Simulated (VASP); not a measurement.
# Be2SeO2 (P-6m2) in VASP: a series of runs, part 2 of 3

VASP 6.6.1. The steps go on from the part before.

### 3 Single point, PBE

This run uses another cell than the first one, of 10.96 Å³/atom.

Input file INCAR:

```
  PREC = Accurate
  ENCUT = 600
  EDIFF = 1E-6
  ISMEAR = 0
  SIGMA = 0.1
  LREAL = F
  LASPH = T
  NELM = 120
  ALGO = Normal
  ISIF = 2
  LWAVE = F
  LCHARG = F
  GGA = PE
  NBANDS = 19
  GGA_COMPAT = F
```

Input file KPOINTS:

```
regular mesh
0
Gamma
  6 6 2
```

Input file POSCAR:

```
Be2SeO2
1.0
    2.7064888880      0.0000000000      0.0000000000
   -1.3532444440      2.3438881321      0.0000000000
    0.0000000000      0.0000000000      8.6360912395
Be Se O
2 1 2
Direct
    0.0000000000      0.0000000000      0.3273863010
    0.0000000000      0.0000000000      0.6726136990
    0.0000000000      0.0000000000      0.0000000000
    0.3333333333      0.6666666667      0.6685382875
    0.3333333333      0.6666666667      0.3314617125
```

Potentials or basis: VASP PAW PBE potentials, release 64 (Be, Se, O).

Launch:

```sh
$ cat potpaw_PBE.64/Be/POTCAR potpaw_PBE.64/Se/POTCAR potpaw_PBE.64/O/POTCAR > POTCAR
$ mpirun -np 1 vasp_std > vasp.out
```

OUTCAR:

```text
PREC = Accurate
   ENCUT = 600
   EDIFF = 1E-6
   ISMEAR = 0
   LREAL = F
   LASPH = T
   NELM = 120
   ISIF = 2
   GGA = PE

 ion  position               nearest neighbor table
   1  0.000  0.000  0.327-   5 1.56   5 1.56   5 1.56
   2  0.000  0.000  0.673-   4 1.56   4 1.56   4 1.56
   3  0.000  0.000  0.000-
   4  0.333  0.667  0.669-   2 1.56   2 1.56   2 1.56
   5  0.333  0.667  0.331-   1 1.56   1 1.56   1 1.56

  LATTYP: Found a hexagonal cell.
 ALAT       =     2.7064888880
 C/A-ratio  =     3.1908836862

  Lattice vectors:

 A1 = (   2.7064888880,   0.0000000000,   0.0000000000)
 A2 = (  -1.3532444440,   2.3438881321,   0.0000000000)
 A3 = (   0.0000000000,   0.0000000000,   8.6360912395)

Analysis of symmetry for initial positions (statically):
=====================================================================
 Subroutine PRICEL returns:
 Original cell was already a primitive cell.

 Routine SETGRP: Setting up the symmetry group for a
 hexagonal supercell.

 Subroutine GETGRP returns: Found 12 space group operations
 (whereof 12 operations were pure point group operations)
 out of a pool of 24 trial point group operations.

The static configuration has the point symmetry D_3h.

Analysis of symmetry for dynamics (positions and initial velocities):
=====================================================================
 Subroutine PRICEL returns:
 Original cell was already a primitive cell.

 Routine SETGRP: Setting up the symmetry group for a
 hexagonal supercell.

 Subroutine GETGRP returns: Found 12 space group operations
[... 112 lines left out ...]
   EFERMI =   0.00;   METHOD = LEGACY
   ISMEAR =     0;   SIGMA  =   0.10  broadening in eV -4-tet -1-fermi 0-gaus
   EFERMI_NEDOS =   21; number of points for ismear=-14 and -15
   IALGO  =     38    algorithm
   IMIX   =      4    mixing-type and parameters
     AMIX     =   0.40;   BMIX     =  1.00
     AMIX_MAG =   1.60;   BMIX_MAG =  1.00
  volume/ion in A,a.u.               =      10.96        73.94
  Fermi-wavevector in a.u.,A,eV,Ry     =   1.207802  2.282414 19.847972  1.458785
  Thomas-Fermi vector in A             =   2.343428
   LORBIT       =      0    0 simple, 1 ext, 2 COOP (PROOUT), +10 PAW based schemes
   GGA     = PE    functional components
   LHFCALC =     F    Hartree Fock is set to
   AEXX    =    0.0000 exact exchange contribution
   IVDW    =     0    specifies the selected vdW correction
   LEPSILON=     F    determine dielectric tensor
   LRPA    =     F    only Hartree local field effects (RPA)
 non-spin polarized calculation
 Gauss-broadening in eV      SIGMA  =   0.10
  energy-cutoff  :      600.00
  volume of cell :       54.78
 maximum number of plane-waves:      1883
 NGX is ok and might be reduce to    24

 number of electron      22.0000000 magnetization

 Free energy of the ion-electron system (eV)
  ---------------------------------------------------
  ext. energy  EPLUGINS =         0.00000000
  ---------------------------------------------------
  free energy    TOTEN  =       -30.39249988 eV

  energy without entropy =      -30.38336639  energy(sigma->0) =      -30.38793314

 E-fermi :   3.3135     XC(G=0): -10.1559

 val. band max:        3.2501023980   @ k =   0.5000   0.0000   0.0000
 cond. band min:       3.3678100368   @ k =   0.3333   0.1667   0.0000
 fundamental gap:      0.1177076389
 Fermi energy:         3.3135313385

 k-point     1 :       0.0000    0.0000    0.0000
  band No.  band energies     occupation
      1     -15.1466      2.00000
      2     -14.8999      2.00000
      3     -12.3924      2.00000
      4      -1.9770      2.00000
      5      -1.2838      2.00000
      6       1.3933      2.00000
[... 285 lines left out ...]
      6      -1.0859      2.00000
[... 11 lines left out ...]
     18      15.8566      0.00000
     19      16.7989      0.00000

------------------------ aborting loop because EDIFF is reached ----------------------------------------

  FORCE on cell =-STRESS in cart. coord.  units (eV):
  Direction    XX          YY          ZZ          XY          YZ          ZX
  --------------------------------------------------------------------------------------
  -------------------------------------------------------------------------------------
  Total        0.6803286      0.6803286      4.0156531      0.0000000      0.0000000      0.0000000
  in kB       19.8961456     19.8961456    117.4373977      0.0000000      0.0000000      0.0000000
  external PRESSURE =      52.4098963 kB  Pullay stress =       0.0000000 kB

 VOLUME and BASIS-vectors are now :
 -----------------------------------------------------------------------------
  energy-cutoff  :      600.00
  volume of cell :       54.78
      direct lattice vectors                 reciprocal lattice vectors
     2.706488888  0.000000000  0.000000000     0.369482396  0.213320761  0.000000000
    -1.353244444  2.343888132  0.000000000     0.000000000  0.426641522  0.000000000
     0.000000000  0.000000000  8.636091240     0.000000000  0.000000000  0.115793126

 POSITION                                       TOTAL-FORCE (eV/Angst)
 -----------------------------------------------------------------------------------
      0.00000      0.00000      2.82734         0.000000     -0.000000     -0.091090
      0.00000      0.00000      5.80875         0.000000      0.000000      0.091090
      0.00000      0.00000      0.00000        -0.000000      0.000000     -0.000000
     -0.00000      1.56259      5.77356        -0.000000      0.000000     -0.136228
     -0.00000      1.56259      2.86253        -0.000000      0.000000      0.136228
 -----------------------------------------------------------------------------------
    total drift:                               -0.000001      0.000001     -0.000000

  FREE ENERGIE OF THE ION-ELECTRON SYSTEM (eV)
  ---------------------------------------------------
  free  energy   TOTEN  =       -30.3924998771 eV

  energy  without entropy=      -30.3833663945  energy(sigma->0) =      -30.38793314
```

It took 13 s on 1 thread of Intel Xeon (Emerald Rapids), shared host; peak memory 0.19 GiB.

Results:

- Free energy: -30.3925 eV
- Pressure: 5.2 GPa
- Largest force: 0.136 eV/Å
- Band gap on the k mesh: zero (bands 11 and 12 overlap by 6.20 eV)

Forces on the atoms (eV/Å):
```
Be   0.000  0.000 -0.091
Be   0.000  0.000  0.091
Se   0.000  0.000  0.000
O    0.000  0.000 -0.136
O    0.000  0.000  0.136
```

Levels at points of the mesh, in eV from the Fermi level:
| k point | band 7 | band 8 | band 9 | band 10 | band 11 | band 12 | band 13 | band 14 | band 15 | band 16 |
| --- | --- | --- | --- | --- | --- | --- | --- | --- | --- | --- |
| (0.00, 0.00, 0.00) | -1.92 | -1.85 | -1.85 | -1.40 | 4.64 | 6.27 | 6.27 | 8.10 | 9.42 | 13.16 |
| (0.50, 0.00, 0.00) | -3.37 | -3.26 | -2.09 | -1.60 | -0.06 | 2.69 | 5.90 | 6.55 | 8.82 | 9.69 |
| (0.00, 0.00, 0.50) | -1.92 | -1.92 | -1.85 | -1.85 | 6.03 | 6.27 | 6.27 | 6.33 | 10.61 | 12.02 |
| (0.50, 0.00, 0.50) | -3.36 | -3.26 | -2.39 | -1.16 | -0.26 | 2.69 | 5.87 | 7.49 | 7.85 | 9.15 |

Caveat: the k points lie up to 0.45 Å⁻¹ apart, too coarse for converged energies and pressures of a metal.

(Part 2 of 3 ends here.)

The gap in the log of VASP goes by the Fermi energy; the results here count the filled bands.